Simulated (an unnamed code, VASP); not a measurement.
# YZr7O16 in VASP and in the unnamed code

```
CELL_PARAMETERS angstrom
-7.24200 0.00000 0.00000
0.00000 7.24200 0.00000
3.62100 -3.62100 -5.28244
ATOMIC_POSITIONS crystal
Y 0.50045 0.50068 0.99928
Zr 0.49925 0.99986 0.99774
Zr 0.00103 0.50147 0.00095
Zr 0.00019 0.00076 0.99920
Zr 0.99848 0.00225 0.49935
Zr 0.99855 0.49913 0.49926
Zr 0.50180 0.00237 0.49922
Zr 0.50162 0.49895 0.49920
O 0.85044 0.07865 0.69982
O 0.85039 0.62384 0.69955
O 0.34765 0.10195 0.69402
O 0.34770 0.59494 0.69429
O 0.09832 0.84178 0.19486
O 0.09856 0.35545 0.19518
O 0.61004 0.88020 0.21822
O 0.60989 0.34014 0.21794
O 0.92295 0.15061 0.29900
O 0.89935 0.65318 0.30418
O 0.37761 0.15034 0.29853
O 0.40653 0.65341 0.30449
O 0.15900 0.90318 0.80329
O 0.12069 0.39150 0.78042
O 0.64554 0.90317 0.80367
O 0.66077 0.39165 0.78032
```

Alike in both runs: functional PBE; k mesh 2 × 2 × 2; occupations gaussian, width 0.01 eV; collinear spin.

The unnamed code relaxed the structure, and its values are those at the end. VASP's run is a single point on that final structure, the one shown.

|  | VASP | unnamed code |
| --- | --- | --- |
| version | VASP 6.6.1 | unnamed code |
| potentials or method | VASP PAW PBE potentials, release 64 (Y_sv, Zr_sv, O) | scalar-relativistic, plane waves, PAW |
| plane-wave cutoff (eV) | 520 | 420 |
| valence electrons in the cell | 191 | 191 |

|  | VASP | unnamed code | unnamed code less VASP |
| --- | --- | --- | --- |
| gap on the k mesh at the Fermi level (eV) | none | none | - |
| rms of the force components (eV/Å) | 0.013 | 0.007 | -0.0061 |
| net moment per atom (μB) | 0.04 | 0.04 | 0.000 |

A gap of «none» marks a metal or a gap that the smearing closes.

The k mesh is coarse, so the values compare programs but aren't converged.

How long it took:

|  | VASP | unnamed code |
| --- | --- | --- |
| wall time | not given | 84 s |
| run on | 1 core | 4 threads |
| processor | virtual AMD Turin | Arm Neoverse V1 |
| launch command | `mpirun -np 1 vasp_std > vasp.out` | `dft run input.yaml --threads 4 --pin off --max-ram 10240MiB --backend cpu --events-out ev --progress --plain --runs-dir out` |

Each run was timed once on a shared host, so it is rough. The unnamed code's time covers its whole relaxation, of 5 steps. The unnamed code was a development build. These times show the scale of the cost.
